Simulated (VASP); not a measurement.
# La (Fm-3m) in VASP: single point with PBE

Aim: the single point of La with PBE.

Everything below comes from runs of VASP 6.6.1. Logs are shortened: lines on timing, memory, paths and dates and some standing lists are left out, and cuts for length are marked.

## 1. The cell of the first run

It takes space group Fm-3m (No. 225, cubic). Conventional cell: a = 5.282 Å, b = 5.282 Å, c = 5.282 Å, α = 90.00°, β = 90.00°, γ = 90.00°. La (site symmetry m-3m) has 12 La at 3.74 Å within 4.9 Å.

This isn't the form of La at room conditions, which is double hcp.

## 2. Single point, PBE, non-collinear spin, zero start, spin-orbit coupling

INCAR reads:

```
SYSTEM = La
PREC = Accurate
ENCUT = 520
EDIFF = 1E-7
ISMEAR = -1
SIGMA = 0.08
LREAL = .False.
LASPH = .True.
NELM = 150
ALGO = Normal
ISIF = 2
LWAVE = .False.
LCHARG = .False.
MAGMOM = 0 0 0
LORBIT = 11
LSORBIT = .True.
GGA_COMPAT = .False.
LORBMOM = .True.
LMAXMIX = 6
GGA = PE
NBANDS = 22
```

KPOINTS reads:

```
Automatic mesh
0
Gamma
  13 13 13
  0 0 0
```

POSCAR reads:

```
La
1.0
    0.0000000000      2.6410547414      2.6410547414
    2.6410547414      0.0000000000      2.6410547414
    2.6410547414      2.6410547414      0.0000000000
La
1
Direct
    0.0000000000      0.0000000000      0.0000000000
```

Potentials or basis: VASP PAW PBE potentials, release 64 (La).

Command:

```
cat potpaw_PBE.64/La/POTCAR > POTCAR
mpirun -np 1 vasp_ncl > vasp.out
```

OUTCAR:

```text
SYSTEM = La
   PREC = Accurate
   ENCUT = 520
   EDIFF = 1E-7
   ISMEAR = -1
   LREAL = .False.
   LASPH = .True.
   NELM = 150
   ISIF = 2
   LORBIT = 11
   LSORBIT = .True.
   GGA = PE

 ion  position               nearest neighbor table
   1  0.000  0.000  0.000-

  LATTYP: Found a face centered cubic cell.
 ALAT       =     5.2821094828

  Lattice vectors:

 A1 = (   0.0000000000,   2.6410547414,   2.6410547414)
 A2 = (   2.6410547414,   0.0000000000,   2.6410547414)
 A3 = (   2.6410547414,   2.6410547414,   0.0000000000)

Analysis of symmetry for initial positions (statically):
=====================================================================
 Subroutine PRICEL returns:
 Original cell was already a primitive cell.

 Routine SETGRP: Setting up the symmetry group for a
 face centered cubic supercell.

 Subroutine GETGRP returns: Found 48 space group operations
 (whereof 48 operations were pure point group operations)
 out of a pool of 48 trial point group operations.

The static configuration has the point symmetry O_h .

Analysis of symmetry for dynamics (positions and initial velocities):
=====================================================================
 Subroutine PRICEL returns:
 Original cell was already a primitive cell.

 Routine SETGRP: Setting up the symmetry group for a
 face centered cubic supercell.

 Subroutine GETGRP returns: Found 48 space group operations
 (whereof 48 operations were pure point group operations)
 out of a pool of 48 trial point group operations.

The dynamic configuration has the point symmetry O_h .

Analysis of structural, dynamic, and magnetic symmetry:
=====================================================================
 Subroutine PRICEL returns:
 Original cell was already a primitive cell.

 Routine SETGRP: Setting up the symmetry group for a
 face centered cubic supercell.

 Subroutine GETGRP returns: Found 48 space group operations
 (whereof 48 operations were pure point group operations)
 out of a pool of 48 trial point group operations.

The overall configuration has the point symmetry O_h .

 Subroutine INISYM returns: Found 48 space group operations
 (whereof 48 operations are pure point group operations),
 and found     1 'primitive' translations

----------------------------------------------------------------------------------------

                                     Primitive cell

  volume of cell :      36.8436

  direct lattice vectors                    reciprocal lattice vectors
     0.000000000  2.641054741  2.641054741    -0.189318302  0.189318302  0.189318302
     2.641054741  0.000000000  2.641054741     0.189318302 -0.189318302  0.189318302
     2.641054741  2.641054741  0.000000000     0.189318302  0.189318302 -0.189318302

  length of vectors
     3.735015434  3.735015434  3.735015434     0.327908918  0.327908918  0.327908918

  position of ions in fractional coordinates (direct lattice)
     0.000000000  0.000000000  0.000000000

  ion indices of the primitive-cell ions
   primitive index   ion index
                 1           1

----------------------------------------------------------------------------------------

 KPOINTS: Automatic mesh

Automatic generation of k-mesh.
 Grid dimensions read from file:
 generate k-points for:   13   13   13

 Generating k-lattice:

  Cartesian coordinates                     Fractional coordinates (reciprocal lattice)
    -0.014562946  0.014562946  0.014562946     0.076923077  0.000000000  0.000000000
     0.014562946 -0.014562946  0.014562946     0.000000000  0.076923077  0.000000000
     0.014562946  0.014562946 -0.014562946     0.000000000  0.000000000  0.076923077

  Length of vectors
     0.025223763  0.025223763  0.025223763

  Shift w.r.t. Gamma in fractional coordinates (k-lattice)
     0.000000000  0.000000000  0.000000000

 Subroutine IBZKPT returns following result:
 ===========================================
[... 51 lines left out ...]
   NSW    =      0    number of steps for IOM
   IBRION =     -1    ionic relax: 0-MD 1-quasi-New 2-CG
   NFREE  =      0    steps in history (QN), initial steepest desc. (CG)
   ISIF   =      2    stress and relaxation
   ISYM   =      2    0-nonsym 1-usesym 2-fastsym
   POTIM  = 0.5000    time-step for ionic-motion
   TEBEG  =    0.0;   TEEND  =   0.0 temperature during run
   PSTRESS=    0.0 pullay stress
   NELECT =      11.0000    total number of electrons
   NUPDOWN=      -1.0000    fix difference up-down
   EMIN   =  10.00;   EMAX   =-10.00  energy-range for DOS
   EFERMI =   0.00;   METHOD = LEGACY
   ISMEAR =    -1;   SIGMA  =   0.08  broadening in eV -4-tet -1-fermi 0-gaus
   EFERMI_NEDOS =   21; number of points for ismear=-14 and -15
   IALGO  =     38    algorithm
   IMIX   =      4    mixing-type and parameters
     AMIX     =   0.40;   BMIX     =  1.00
     AMIX_MAG =   1.60;   BMIX_MAG =  1.00
  volume/ion in A,a.u.               =      36.84       248.63
  Fermi-wavevector in a.u.,A,eV,Ry     =   1.094170  2.067682 16.289018  1.197209
  Thomas-Fermi vector in A             =   2.230470
   LORBIT       =     11    0 simple, 1 ext, 2 COOP (PROOUT), +10 PAW based schemes
   GGA     = PE    functional components
   LHFCALC =     F    Hartree Fock is set to
   AEXX    =    0.0000 exact exchange contribution
   IVDW    =     0    specifies the selected vdW correction
   LEPSILON=     F    determine dielectric tensor
   LRPA    =     F    only Hartree local field effects (RPA)
  energy-cutoff  :      520.00
  volume of cell :       36.84
 maximum number of plane-waves:      2020
   NGX = 13   NGY = 13   NGZ = 13

 number of electron      11.0000000 magnetization       0.0000000      0.0000000      0.0000000

 number of electron      10.9999999 magnetization      -0.0000000     -0.0000000      0.0000000

 number of electron      10.9999999 magnetization       0.0000000     -0.0000000      0.0000000

 Free energy of the ion-electron system (eV)
  ---------------------------------------------------
  ext. energy  EPLUGINS =         0.00000000
  ---------------------------------------------------
  free energy    TOTEN  =        -5.19871666 eV

  energy without entropy =       -5.15881580  energy(sigma->0) =       -5.17876623

 E-fermi :   7.9344     XC(G=0):  -9.5937

 val. band max:        7.9324820679   @ k =  -0.2308   0.3077   0.0769
 cond. band min:       7.9577747272   @ k =  -0.3846   0.2308   0.0000
 fundamental gap:      0.0252926593
 Fermi energy:         7.9343657721

 k-point     1 :       0.0000    0.0000    0.0000
  band No.  band energies     occupation
      1     -24.9034      1.00000
      2     -24.9034      1.00000
      3      -9.5879      1.00000
      4      -9.5879      1.00000
      5      -7.1002      1.00000
      6      -7.1002      1.00000
[... 589 lines left out ...]
     21       9.9875      0.00000
     22       9.9875      0.00000

 [... further k-points ...]

------------------------ aborting loop because EDIFF is reached ----------------------------------------

  FORCE on cell =-STRESS in cart. coord.  units (eV):
  Direction    XX          YY          ZZ          XY          YZ          ZX
  --------------------------------------------------------------------------------------
  -------------------------------------------------------------------------------------
  Total        0.0061486      0.0061486      0.0061486      0.0000000      0.0000000     -0.0000000
  in kB        0.2673786      0.2673786      0.2673786      0.0000000      0.0000000     -0.0000000
  external PRESSURE =       0.2673786 kB  Pullay stress =       0.0000000 kB

 VOLUME and BASIS-vectors are now :
 -----------------------------------------------------------------------------
  energy-cutoff  :      520.00
  volume of cell :       36.84
      direct lattice vectors                 reciprocal lattice vectors
     0.000000000  2.641054741  2.641054741    -0.189318302  0.189318302  0.189318302
     2.641054741  0.000000000  2.641054741     0.189318302 -0.189318302  0.189318302
     2.641054741  2.641054741  0.000000000     0.189318302  0.189318302 -0.189318302

 POSITION                                       TOTAL-FORCE (eV/Angst)
 -----------------------------------------------------------------------------------
      0.00000      0.00000      0.00000         0.000000      0.000000      0.000000
 -----------------------------------------------------------------------------------
    total drift:                                0.000000      0.000000      0.000000

  FREE ENERGIE OF THE ION-ELECTRON SYSTEM (eV)
  ---------------------------------------------------
  free  energy   TOTEN  =        -5.1987166602 eV

  energy  without entropy=       -5.1588157999  energy(sigma->0) =       -5.17876623

 orbital moment (x)

 # of ion     p       d       f       tot
 ------------------------------------------------
  1         0.000  -0.000  -0.000  -0.000
 ------------------------------------------------
            0.000  -0.000  -0.000  -0.000

 orbital moment (y)

 # of ion     p       d       f       tot
 ------------------------------------------------
  1         0.000  -0.000  -0.000  -0.000
 ------------------------------------------------
            0.000  -0.000  -0.000  -0.000

 orbital moment (z)

 # of ion     p       d       f       tot
 ------------------------------------------------
  1         0.000   0.000   0.000   0.000
 ------------------------------------------------
            0.000   0.000   0.000   0.000

 Spin-Orbit-Coupling matrix elements

 Ion:    1  E_soc:     -0.5990717
 l=   1
     0.0000000    -0.0986758    -0.0986758
    -0.0986758     0.0000000    -0.0986758
    -0.0986758    -0.0986758     0.0000000
 l=   2
     0.0000000    -0.0001296     0.0000000    -0.0001296    -0.0009074
    -0.0001296     0.0000000    -0.0006806    -0.0001296    -0.0002269
     0.0000000    -0.0006806     0.0000000    -0.0006806     0.0000000
    -0.0001296    -0.0001296    -0.0006806     0.0000000    -0.0002269
    -0.0009074    -0.0002269     0.0000000    -0.0002269     0.0000000
 l=   3
     0.0000000    -0.0000183     0.0000000     0.0000000     0.0000000    -0.0000119    -0.0000784
    -0.0000183     0.0000000    -0.0000304     0.0000000    -0.0000304    -0.0000487    -0.0000183
     0.0000000    -0.0000304     0.0000000    -0.0000549    -0.0000054    -0.0000169     0.0000000
     0.0000000     0.0000000    -0.0000549     0.0000000    -0.0000549     0.0000000     0.0000000
     0.0000000    -0.0000304    -0.0000054    -0.0000549     0.0000000    -0.0000169     0.0000000
    -0.0000119    -0.0000487    -0.0000169     0.0000000    -0.0000169     0.0000000    -0.0000119
    -0.0000784    -0.0000183     0.0000000     0.0000000     0.0000000    -0.0000119     0.0000000

 total charge

# of ion       s       p       d       f       tot
--------------------------------------------------
    1        2.066   5.553   0.900   0.086   8.604

 magnetization (x)

# of ion       s       p       d       f       tot
--------------------------------------------------
    1        0.000  -0.000   0.000  -0.000   0.000

 magnetization (y)

# of ion       s       p       d       f       tot
--------------------------------------------------
    1       -0.000  -0.000   0.000   0.000  -0.000

 magnetization (z)

# of ion       s       p       d       f       tot
--------------------------------------------------
    1       -0.000   0.000   0.000   0.000  -0.000
```

Run time: 3 min. Hardware: 1 thread of Intel Xeon Platinum 8124M at 3.00GHz (Skylake/Cascade Lake), shared host; peak memory 0.32 GiB.

What came out:

```
Free energy                                           : -5.1987 eV
Pressure                                              : 0.0 GPa
Net moment                                            : 0.00 μB per cell
Valence electrons inside the program's atomic spheres : La 8.60
```

Moments on the atoms (μB; x, y, z):
```
La  0.00 0.00 0.00
```
